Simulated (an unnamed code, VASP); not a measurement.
C: VASP beside the unnamed code

```xyz
6
Lattice="0.0000 1.7801 -1.7801 -1.7801 0.0000 1.7801 3.5602 3.5602 3.5602" Properties=species:S:1:pos:R:3 pbc="T T T"
C    -0.4450    1.3351    1.3351
C     1.3351    3.1152    1.3351
C     3.1152    3.1152    3.1152
C     0.4450    0.4450    0.4450
C     0.4450    2.2251    2.2251
C     2.2251    4.0052    2.2251
```

Alike in both runs: task single point; functional r2SCAN; k mesh 12 × 12 × 4; occupations fermi-dirac, width 0.02 eV; no spin polarisation.

|  | VASP | unnamed code |
| --- | --- | --- |
| version | VASP 6.6.1 | unnamed code |
| potentials or method | VASP PAW PBE potentials, release 64 (C_h) | PAW with the unnamed code's default frozen-core files, scalar-relativistic |
| plane-wave cutoff (eV) | 1430 | 500 |
| valence electrons in the cell | 24 | 24 |

The unnamed code gave:

```
gap on the k mesh at the Fermi level (eV) : 4.43
pressure (GPa)                            : 0.0
```

**Question.** Estimate VASP's values.

**Answer.** gap on the k mesh at the Fermi level (eV): 4.44; pressure (GPa): -0.6.

VASP's potentials were made for PBE, not for r2SCAN. The functional is the same, so the differences come from potentials, cutoffs and numerics.

How long it took:

- unnamed code: 3.1 s of wall time on 2 threads of an Arm Neoverse V2, started by `dft run input.yaml --threads 2 --pin off --max-ram 4096MiB --backend cpu --events-out ev --progress --plain --runs-dir out`.

Each time is that of a single run on a host shared with other jobs, which can slow it. A run may also have computed things that aren't shown. The unnamed code was a development build.
